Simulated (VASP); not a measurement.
Input of a VASP 6.6.1 run:

Contents of POSCAR:

```
Si
1.0
    0.0000000000      2.7219898888      2.7219898888
    2.7219898888      0.0000000000      2.7219898888
    2.7219898888      2.7219898888      0.0000000000
Si
2
Direct
    0.0000000000      0.0000000000      0.0000000000
    0.2500000000      0.2500000000      0.2500000000
```

File INCAR.step1:

```
SYSTEM = Si
ALGO = Normal ; EDIFF = 1E-5
ENCUT = 550 ; GGA = PE
GGA_COMPAT = .False. ; ISMEAR = 0
LASPH = .True. ; LCHARG = .False.
LREAL = .False. ; LWAVE = .True.
NBANDS = 11 ; NELM = 120
PREC = Accurate ; SIGMA = 0.02
```

The input INCAR.step2:

```
SYSTEM = Si
ALGO = Normal ; EDIFF = 1E-6
ENCUT = 550 ; GGA_COMPAT = .False.
ISIF = 2 ; ISMEAR = 0
ISTART = 1 ; LASPH = .True.
LCHARG = .False. ; LMIXTAU = .True.
LREAL = .False. ; LWAVE = .False.
METAGGA = R2SCAN ; NBANDS = 11
NELM = 120 ; PREC = Accurate
SIGMA = 0.02
```

Contents of KPOINTS:

```
k-points
0
Gamma
  10 10 10
  0 0 0
```

Potentials or basis: VASP PAW PBE potentials, release 64 (Si).

Command:

```console
$ cat potpaw_PBE.64/Si/POTCAR > POTCAR
$ cp INCAR.step1 INCAR
$ mpirun -np 1 vasp_std > vasp.out
$ cp INCAR.step2 INCAR
$ mpirun -np 1 vasp_std > vasp.out
```

What does it give for the pressure?

-0.2 GPa.

Estimate the band gap on the k mesh.

0.79 eV (least direct gap 2.76 eV).

Caveat: the PAW data sets were made with another functional, which shifts forces and pressure a little. A k mesh can miss the band edges.

The r2SCAN single point behind this (2 atoms in its input) took 60 s of wall time on one MPI rank of Intel Xeon 8481C. The host was shared with other jobs, which can slow a run.
